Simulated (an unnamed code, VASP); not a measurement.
Au in VASP and in the unnamed code

INCAR

```
SYSTEM = Au
PREC = Accurate ; ENCUT = 500
EDIFF = 1E-6 ; ISMEAR = 0
SIGMA = 0.1 ; LREAL = .FALSE.
LASPH = .TRUE. ; NELM = 120
ALGO = Normal ; ISIF = 2
LWAVE = .FALSE. ; LCHARG = .FALSE.
GGA = PS ; NBANDS = 30
GGA_COMPAT = .FALSE.
```

KPOINTS

```
regular mesh
0
G
  7 7 15
  0 0 0
```

POSCAR

```
Au
1.0
    6.1510164499      0.0006846236     -0.1171400818
   -2.7837574327      5.4850431531      0.1171400817
   -1.5316713539      0.9401731890      2.2506787004
Au
4
Direct
    0.0000000000      0.5000000000      0.0000000000
    0.5000000000      0.5000000000      0.0000000000
    0.0000000000      0.0000000000      0.0000000000
    0.5000000000      0.0000000000      0.0000000000
```

Input for the unnamed code:

```yaml
crystal:
  lattice:
    - [6.1510164499, 0.0006846236, -0.1171400818]
    - [-2.7837574327, 5.4850431531, 0.1171400817]
    - [-1.5316713539, 0.940173189, 2.2506787004]
  atoms:
    - { symbol: Au, position: [0.0, 0.5, 0.0] }
    - { symbol: Au, position: [0.5, 0.5, 0.0] }
    - { symbol: Au, position: [0.0, 0.0, 0.0] }
    - { symbol: Au, position: [0.5, 0.0, 0.0] }
basis:
  ecutwfc: 420
kpoints:
  mp_grid: { grid: [7, 7, 15] }
hamiltonian:
  xc: pbesol
scf:
  occupations: { method: gaussian, width: 0.1 }
output:
  forces: true
  eigenvalues: true
  stress: true
```

Alike in both runs: task single point; functional PBEsol; k mesh 7 × 7 × 15; occupations gaussian, width 0.1 eV; no spin polarisation.

|  | VASP | unnamed code |
| --- | --- | --- |
| version | VASP 6.6.1 | unnamed code |
| potentials or method | VASP PAW PBE potentials, release 64 (Au) | scalar-relativistic, plane waves, PAW |
| plane-wave cutoff (eV) | 500 | 420 |
| valence electrons in the cell | 44 | 76 |

```csv
,VASP,unnamed code,unnamed code less VASP
gap on the k mesh at the Fermi level (eV),none,none,-
pressure (GPa),-10.3,-10.1,+0.20
"traceless stress, the component that is largest in VASP (GPa)",1.70,1.69,-0.007
```

VASP's potentials were made for PBE, not for PBEsol. A gap of «none» marks a metal or a gap that the smearing closes. VASP's potentials hold 44 valence electrons a cell and the unnamed code's 76, so a difference there can come from the potentials and not from the codes.

Neither program's run includes spin-orbit coupling.

Time and hardware:

|  | VASP | unnamed code |
| --- | --- | --- |
| wall time | not given | 4.1 s |
| run on | 1 core | 8 threads |
| processor | virtual AMD Turin | Arm Neoverse V2 |
| launch command | `mpirun -np 1 vasp_std > vasp.out` | `dft run input.yaml --threads 8 --pin off --max-ram 20480MiB --backend cpu --events-out ev --progress --plain --runs-dir out` |

Each run was timed once on a host shared with other jobs, which can slow it. A run may also have computed things that aren't shown. The unnamed code was a development build. These times show the scale of the cost.
